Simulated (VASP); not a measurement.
**BN: single point with PBE0**

Crystal: BN.

```
CELL_PARAMETERS angstrom
0.00000 1.80482 1.80482
1.80482 0.00000 1.80482
1.80482 1.80482 0.00000
ATOMIC_POSITIONS crystal
B 0.00000 0.00000 0.00000
N 0.25000 0.25000 0.25000
```

- Program: VASP 6.6.1
- Task: single point
- Functional: PBE0
- Potentials or basis: VASP PAW PBE potentials, release 64 (B, N)
- Cutoff: 520 eV
- k mesh: 8 × 8 × 8
- Occupations: gaussian, width 0.01 eV
- Spin: no spin polarisation
- Dipole correction: no
- Grid for exact exchange (PRECFOCK): Normal
- Further INCAR settings: ALGO = Normal; EDIFF = 1e-06; NBANDS = 11
- Share of exact exchange: 0.25

The pressure is -3.9 GPa and the band gap on the k mesh is 6.55 eV (least direct gap 11.35 eV).

Levels at points of the mesh, in eV from the valence-band top:
```
           k point  band 1  band 2  band 3  band 4  band 5  band 6  band 7  band 8  band 9
(0.00, 0.00, 0.00)  -22.19    0.00    0.00    0.00   11.35   11.35   11.35   12.99   27.61
(0.50, 0.00, 0.00)  -17.64  -11.71   -2.12   -2.12   12.69   13.32   13.32   18.22   26.42
(0.50, 0.50, 0.00)  -16.15   -9.83   -5.35   -5.35    6.55   11.54   21.32   21.32   24.12
```

Wall time 21 min on 1 thread of AMD EPYC 7R43 64-Core Processor (Zen 3), with other jobs on the host, peak memory 0.09 GiB.

Caveat: the cell stands under tension; the PAW data sets were made with another functional, which shifts forces and pressure a little. A k mesh can miss the band edges.
